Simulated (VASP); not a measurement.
Set up this calculation in VASP 6.6.1, as the native input.

```
Task                   : relaxation of cell and atoms
Functional             : PBE
Dispersion             : D4
Potentials or basis    : VASP PAW PBE potentials, release 64 (Ni)
Cutoff                 : 600 eV
k mesh                 : 13 × 13 × 13
Occupations            : fermi-dirac, width 0.02 eV
Spin                   : no spin polarisation
Hubbard terms          : Ni d U = 7.0 eV
Dipole correction      : no
Further INCAR settings : ALGO = Normal; EDIFF = 1e-07; IBRION = 2; EDIFFG = -0.01; NSW = 80; ISIF = 3
```

The structure of Ni lies in POSCAR:

```
Ni
1.0
   -1.3837154700      1.3837154700      1.3837154700
    1.3837154700     -1.3837154700      1.3837154700
    1.3837154700      1.3837154700     -1.3837154700
Ni
1
Direct
    0.0000000000      0.0000000000      0.0000000000
```

The input as run:

INCAR

```
SYSTEM = Ni
PREC     = Accurate       ! precision mode
ENCUT    = 600            ! plane-wave cutoff, eV
EDIFF    = 1E-7           ! SCF threshold, eV
ISMEAR   = -1             ! smearing method
SIGMA    = 0.02           ! smearing width, eV
LREAL    = .FALSE.        ! projectors in reciprocal space
LASPH    = .TRUE.         ! aspherical terms in the spheres
NELM     = 150            ! most SCF steps
ALGO     = Normal         ! electronic algorithm
ISIF     = 3              ! what is computed and relaxed
LWAVE    = .FALSE.        ! write WAVECAR
LCHARG   = .FALSE.        ! write CHGCAR
LMAXMIX  = 4              ! l up to which the mixer works
LDAU     = .TRUE.         ! DFT+U
LDAUTYPE = 2            
LDAUL    = 2              ! shell
LDAUU    = 7              ! U, eV
LDAUJ    = 0            
LDAUPRINT= 1            
GGA      = PE             ! functional
IVDW     = 13             ! dispersion correction
IBRION   = 2              ! ionic algorithm
NSW      = 80             ! ionic steps
EDIFFG   = -0.01          ! ionic threshold
```

KPOINTS

```
Automatic mesh
0
G
  13 13 13
  0 0 0
```

Potentials or basis: VASP PAW PBE potentials, release 64 (Ni).

The run is started by

```sh
$ cat potpaw_PBE.64/Ni/POTCAR > POTCAR
$ mpirun -np 1 vasp_std > vasp.out
```

It gave:

- Relaxed volume: 9.35 Å³/atom
- Relaxed cell: a = 2.298 Å, b = 2.298 Å, c = 2.298 Å, α = 109.47°, β = 109.47°, γ = 109.47°
- Space group after relaxing (to 0.05 Å): Im-3m (No. 229)
- Energy gained by relaxing: 91.4 meV/atom
- Ionic steps: 3
- Pressure after relaxing: -0.2 GPa
- Band gap on the k mesh: zero (band 5 reaches 10.29 eV, above the bottom of band 6 at 8.42 eV)
- Dispersion energy per atom: -0.523 eV

Caveat: the run has no spin polarisation; U without spin polarisation on a metal has little footing; pairwise dispersion overbinds metals, which lowers pressure and volume; the U is typed as a test and isn't derived for this compound.

It took 68 s on 1 thread of Intel Xeon 6975P-C, with other jobs on the host, peak memory 0.11 GiB.
